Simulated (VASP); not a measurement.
Input of a VASP 6.6.1 run:

Contents of INCAR:

```
SYSTEM = WSe2
PREC = Accurate ; ENCUT = 520
EDIFF = 1E-6 ; ISMEAR = 0
SIGMA = 0.02 ; LREAL = .FALSE.
LASPH = .TRUE. ; NELM = 100
ALGO = Normal ; ISIF = 2
LWAVE = .FALSE. ; LCHARG = .TRUE.
GGA = PE ; LELF = .TRUE.
LVHAR = .TRUE. ; NBANDS = 35
```

KPOINTS

```
regular mesh
0
G
  12 12 2
  0 0 0
```

Contents of POSCAR:

```
WSe2
1.0
    3.3209904100      0.0000000000      0.0000000000
   -1.6604952050      2.8760620608      0.0000000000
    0.0000000000      0.0000000000     15.0429373666
W Se
2 4
Direct
    0.6666666667      0.3333333333      0.7500000000
    0.3333333333      0.6666666667      0.2500000000
    0.3333333333      0.6666666667      0.8615489689
    0.6666666667      0.3333333333      0.3615489689
    0.3333333333      0.6666666667      0.6384510311
    0.6666666667      0.3333333333      0.1384510311
```

Potentials or basis: VASP PAW PBE potentials, release 64 (W_sv, Se).

Command:

```bash
$ cat potpaw_PBE.64/W_sv/POTCAR potpaw_PBE.64/Se/POTCAR > POTCAR
$ mpirun -np 1 vasp_std > vasp.out
```

(1) What does it give for the pressure?

(2) Estimate the band gap on the k mesh.

(3) What does it give for the largest force?

## Answers

(1) 0.3 GPa.

(2) 1.46 eV (least direct gap 1.52 eV).

(3) 0.045 eV/Å.

Caveat: spin-orbit coupling is left out, which moves the levels of the heavy elements; this functional lacks dispersion, which binds layers or chains, so the pressure and a relaxed spacing across them are unreliable.

Timing: the PBE single point behind this (6 atoms in its input) took 7.6 min of wall time on one MPI rank of Intel Xeon 8259CL. The host was shared, so the time is rough.
